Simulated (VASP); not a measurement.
Runs of VASP 6.6.1 on CoO. The structure is that of space group Fm-3m (No. 225), or close to it. The cells are those of the table. 

| level | potentials or basis | fixed moment (μB) | cell | k mesh | cutoff (eV) | smearing | grid for exact exchange (PRECFOCK) | share of exact exchange | screening parameter | gap on the mesh (eV) | pressure (GPa) | moment (μB) |
| --- | --- | --- | --- | --- | --- | --- | --- | --- | --- | --- | --- | --- |
| PBEsol | VASP PAW PBE potentials, release 64 (Co_sv, O) | 1.5 | a = 2.996 Å, angles 60.3°, 2 atoms | 9 × 9 × 9 | 700 | fermi-dirac 0.05 eV | - | - | - | - | -21.9 | 1.50 |
| PBE | VASP PAW PBE potentials, release 64 (Co_sv, O) | - | a = 2.976 Å, angles 60.3°, 2 atoms | 11 × 11 × 11 | 700 | fermi-dirac 0.05 eV | - | - | - | none | (b) | 2.85 |
| r2SCAN | VASP PAW PBE potentials, release 64 (Co_sv, O) | - | a = 2.935 Å, angles 60.3°, 2 atoms | 11 × 11 × 11 | 770 | fermi-dirac 0.05 eV | - | - | - | none | 9.1 | 3.00 |
| PBE | VASP PAW PBE potentials, release 64 (Co_sv, O) | - | a = 3.035 Å, angles 60.3°, 2 atoms | 11 × 11 × 11 | 700 | fermi-dirac 0.05 eV | - | - | - | none | -7.2 | 2.97 |
| LDA | VASP PAW LDA potentials, release 64 (O, Co_sv) | - | a = 2.996 Å, angles 60.3°, 2 atoms | 11 × 11 × 11 | 700 | gaussian 0.05 eV | - | - | - | none | -19.2 | 2.81 |
| PBE | VASP PAW PBE potentials, release 64 (Co_sv, O) | - | a = 2.996 Å, angles 60.3°, 2 atoms | 11 × 11 × 11 | 700 | gaussian 0.1 eV | - | - | - | none | -1.1 | 2.91 |
| PBEsol | VASP PAW PBE potentials, release 64 (Co_sv, O) | - | a = 2.996 Å, angles 60.3°, 2 atoms | 11 × 11 × 11 | 700 | fermi-dirac 0.05 eV | - | - | - | none | -10.1 | (a) |
| PBE | VASP PAW PBE potentials, release 64 (Co_sv, O) | - | a = 2.996 Å, angles 60.3°, 2 atoms | 11 × 11 × 11 | 700 | fermi-dirac 0.05 eV | - | - | - | none | -1.5 | 2.90 |
| PBE | VASP PAW PBE potentials, release 64 (Co_sv, O) | - | a = 2.935 Å, angles 60.3°, 2 atoms | 11 × 11 × 11 | 700 | fermi-dirac 0.05 eV | - | - | - | none | 10.2 | 2.71 |
| revPBE | VASP PAW PBE potentials, release 64 (Co_sv, O) | - | a = 2.996 Å, angles 60.3°, 2 atoms | 11 × 11 × 11 | 700 | fermi-dirac 0.05 eV | - | - | - | none | 3.5 | 2.92 |
| HSE06 | VASP PAW PBE potentials, release 64 (Co, O) | - | a = 3.055 Å, angles 60.3°, 2 atoms | 6 × 6 × 6 | 520 | fermi-dirac 0.05 eV | Normal | 0.25 | 0.2079 1/Å | none | -13.6 | 3.00 |

Alike in all rows: task single point; spin collinear, ferromagnetic start.

Task: Fill in the values left out.

Result: (a) 2.93; (b) 2.4.

Caveats: some runs use coarse meshes; a cell with one magnetic atom can't hold antiferromagnetic order, which such compounds often take; semilocal functionals often make such compounds metallic where correlation or magnetic order opens a gap, which also shifts bond lengths (at least some runs); the PAW data sets were made with another functional, which shifts forces and pressure a little (at least some runs); the cell stands under tension (at least some runs); the cell stands under pressure (at least some runs); the total moment is fixed, so each spin has its own Fermi level and the state may be an excited one (at least some runs).

A gap of «none» marks levels without a gap at the run's occupations.

The runs don't all hold the same shells in valence.

Wall times with 2 atoms in the input: LDA single point, 1.8 min on one MPI rank; PBEsol single point (2 runs), 2 to 3.5 min each on one MPI rank; revPBE single point, 3.5 min on one MPI rank; PBE single point (5 runs), 2.2 to 5.3 min each on one MPI rank; r2SCAN single point, 19 min on one MPI rank; HSE06 single point, 82 min on 2 MPI ranks. They ran on various AMD EPYC and Intel Xeon processors. Launch command of the longest: `mpirun -np 2 vasp_std > vasp.out`. Each time covers all that its run computed. The hosts were shared, so the times are rough.
